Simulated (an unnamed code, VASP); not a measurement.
**As in VASP and in the unnamed code**

```
As
1.0
    -2.95635    2.81577    2.84264
     2.92889   -2.92643    2.92585
     5.68898    5.54593   -0.13812
As
8
Direct
  0.02905 0.03886 0.03151
  0.55047 0.53350 0.53879
  0.28187 0.78464 0.21157
  0.78834 0.29884 0.71131
  0.74931 0.17264 0.24894
  0.24741 0.66338 0.75162
  0.43128 0.51874 0.00281
  0.92227 0.98940 0.50346
```

Change from the starting cell: cell x2, atoms moved at random (sigma 0.05 Å) and cell strained at random (1.5 %), then relaxed without symmetry.

Alike in both runs: task relaxation of cell and atoms; functional PBE; k mesh 4 × 4 × 2; occupations gaussian, width 0.1 eV; no spin polarisation.

|  | VASP | unnamed code |
| --- | --- | --- |
| version | VASP 6.6.1 | unnamed code |
| potentials or method | VASP PAW PBE potentials, release 64 (As) | scalar-relativistic, plane waves, PAW |
| plane-wave cutoff (eV) | 600 | 420 |
| valence electrons in the cell | 40 | 120 |

The unnamed code gave:

* gap on the k mesh at the Fermi level, each at its own relaxed structure (eV): 1.10
* relaxed volume (Å³/atom): 24.36
* relaxed length of the cell vector where the two differ most in proportion (Å): 5.026

Problem. Estimate VASP's values.

Solution. gap on the k mesh at the Fermi level, each at its own relaxed structure (eV): 1.08; relaxed volume (Å³/atom): 24.34; relaxed length of the cell vector where the two differ most in proportion (Å): 5.036.

VASP's potentials hold 40 valence electrons a cell and the unnamed code's 120, so a difference there can come from the potentials and not from the codes.

Cost of the runs:

|  | VASP | unnamed code |
| --- | --- | --- |
| wall time | not given | 215 s |
| run on | 1 core | 1 thread |
| processor | AMD EPYC 9R45 (Zen 5) | Intel Xeon at 2.5 GHz (Skylake/Cascade Lake) |
| launch command | `mpirun -np 1 vasp_std > vasp.out` | `dft run input.yaml --threads 1 --pin off --max-ram 2560MiB --backend cpu --events-out ev --progress --plain --runs-dir out` |

Each time is that of a single run on a host shared with other jobs, which can slow it. The unnamed code's time covers its whole relaxation, of 6 steps. The unnamed code was a development build. These times show the scale of the cost.
